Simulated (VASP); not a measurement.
Wanted: the native input for a VASP 6.6.1 run.

```
Task                   : relaxation of cell and atoms
Functional             : PBE
Potentials or basis    : VASP PAW PBE potentials, release 64 (Si, Sn_d)
Cutoff                 : 500 eV
k mesh                 : 6 × 6 × 6
Occupations            : gaussian, width 0.2 eV
Spin                   : no spin polarisation
Dipole correction      : no
Further INCAR settings : ALGO = Normal; EDIFF = 1e-07; IBRION = 2; EDIFFG = -0.08; NSW = 36; ISIF = 3
```

The structure of Si2Sn lies in POSCAR:

```
Si2Sn
1.0
    0.0000000000      3.0722705200      3.0722705200
    3.0722705200      0.0000000000      3.0722705200
    3.0722705200      3.0722705200      0.0000000000
Si Sn
2 1
Direct
    0.0000000000      0.0000000000      0.0000000000
    0.7500000000      0.7500000000      0.7500000000
    0.2500000000      0.2500000000      0.2500000000
```

The cell was generated, and may not be a known phase.

These files were run (other wordings do the same):

INCAR

```
  PREC = Accurate
  ENCUT = 500
  EDIFF = 1E-7
  ISMEAR = 0
  SIGMA = 0.2
  LREAL = F
  LASPH = T
  NELM = 120
  ALGO = Normal
  ISIF = 3
  LWAVE = F
  LCHARG = F
  GGA = PE
  IBRION = 2
  NSW = 36
  EDIFFG = -0.08
  GGA_COMPAT = F
  NELMIN = 4
```

KPOINTS

```
Automatic mesh
0
Gamma
  6 6 6
```

Potentials or basis: VASP PAW PBE potentials, release 64 (Si, Sn_d).

Command:

```bash
$ cat potpaw_PBE.64/Si/POTCAR potpaw_PBE.64/Sn_d/POTCAR > POTCAR
$ mpirun -np 1 vasp_std > vasp.out
```

Results of the run:

```
Relaxed volume                        : 21.95 Å³/atom
Relaxed cell                          : a = 4.533 Å, b = 4.533 Å, c = 4.533 Å, α = 60.00°, β = 60.00°, γ = 60.00°
Space group after relaxing (to 0.1 Å) : F-43m (No. 216)
Energy gained by relaxing             : 69.6 meV/atom
Ionic steps                           : 3
Pressure after relaxing               : 0.0 GPa
Band gap on the k mesh                : zero (bands 11 and 12 overlap by 2.06 eV)
```

Caveat: spin-orbit coupling is left out, which moves the levels of the heavy elements.

Wall time 30 s on 1 thread of Intel Xeon 8481C, with other jobs on the host, peak memory 0.18 GiB.
